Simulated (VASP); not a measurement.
Write the native input for VASP 6.6.1 that does the following.

| Quantity | Value |
| --- | --- |
| Task | single point |
| Functional | PBEsol |
| Potentials or basis | VASP PAW PBE potentials, release 64 (Hf_pv, C) |
| Cutoff | 600 eV |
| k mesh | 20 × 20 × 20 |
| Occupations | gaussian, width 0.1 eV |
| Spin | no spin polarisation |
| Dipole correction | no |
| Further INCAR settings | ALGO = Normal; EDIFF = 1e-06; NBANDS = 14 |

The structure of HfC lies in POSCAR:

```
HfC
1.0
    0.0000000000      2.3035329283      2.3035329283
    2.3035329283      0.0000000000      2.3035329283
    2.3035329283      2.3035329283      0.0000000000
Hf C
1 1
Direct
    0.0000000000      0.0000000000      0.0000000000
    0.5000000000      0.5000000000      0.5000000000
```

The input as run:

INCAR

```
SYSTEM = HfC
PREC = Accurate
ENCUT = 600
EDIFF = 1E-6
ISMEAR = 0
SIGMA = 0.1
LREAL = .False.
LASPH = .True.
NELM = 120
ALGO = Normal
ISIF = 2
LWAVE = .False.
LCHARG = .False.
GGA = PS
NBANDS = 14
GGA_COMPAT = .False.
```

KPOINTS

```
Automatic mesh
0
Gamma
  20 20 20
  0 0 0
```

Potentials or basis: VASP PAW PBE potentials, release 64 (Hf_pv, C).

Command:

```sh
$ cat potpaw_PBE.64/Hf_pv/POTCAR potpaw_PBE.64/C/POTCAR > POTCAR
$ mpirun -np 1 vasp_std > vasp.out
```

It gave:

```
Pressure               : -0.4 GPa
Band gap on the k mesh : zero (bands 7 and 8 overlap by 1.46 eV)
```

Caveat: the PAW data sets were made with another functional, which shifts forces and pressure a little; spin-orbit coupling is left out, which moves the levels of the heavy elements.

Run time: 110 s on 1 thread of Intel(R) Xeon(R) Processor (Emerald Rapids) (shared host), peak memory 0.25 GiB.
